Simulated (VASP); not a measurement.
La2CdNiO5:

```
CELL_PARAMETERS angstrom
0.00000 5.82022 0.00000
3.75685 0.00000 0.00000
1.87842 2.91011 -5.71474
ATOMIC_POSITIONS crystal
Cd 0.00000 0.00000 0.00000
La 0.70230 0.20230 0.59540
La 0.29770 0.79770 0.40460
Ni 0.50000 0.50000 0.00000
O 0.11200 0.35600 0.28800
O 0.60000 0.35600 0.28800
O 0.88800 0.64400 0.71200
O 0.40000 0.64400 0.71200
O 0.50000 0.00000 0.00000
```

Base run:

- Program: VASP 6.6.1
- Functional: PBE
- Potentials or basis: VASP PAW PBE potentials, release 64 (Cd, La, Ni, O)
- Cutoff: 520 eV
- k mesh: 5 × 5 × 5
- Occupations: fermi-dirac, width 0.064 eV
- Spin: no spin polarisation
- Hubbard terms: La f U = 4.0 eV

Its results: band gap on the k mesh zero (bands 37 and 38 overlap by 1.01 eV); pressure 14.0 GPa; largest force 1.388 eV/Å.

Problem. The run is repeated on the same cell with these changes: hubbard terms from La f U = 4.0 eV to none; further incar settings from ALGO = Normal; EDIFF = 1e-07; NBANDS = 47 to ALGO = Normal; EDIFF = 1e-06; NBANDS = 47. What comes out?

Solution. Band gap on the k mesh zero (bands 37 and 38 overlap by 1.00 eV); pressure 11.0 GPa; largest force 1.135 eV/Å.

Caveats: the cell stands under pressure; spin-orbit coupling is left out, which moves the levels of the heavy elements; the run has no spin polarisation; forces of over 1 eV/Å act on the atoms, so gaps and moduli don't describe the material at rest; U without spin polarisation on a metal has little footing (at least some runs); semilocal functionals often make such compounds metallic where correlation or magnetic order opens a gap, which also shifts bond lengths (at least some runs).

Wall times with 9 atoms in the input: PBE single point, 5.8 min; PBE+U single point, 6.1 min. They ran on one MPI rank of Intel Xeon Platinum 8488C (Sapphire Rapids). Launch command: `mpirun -np 1 vasp_std > vasp.out`. Each time covers all that its run computed. The hosts were shared, so the times are rough.
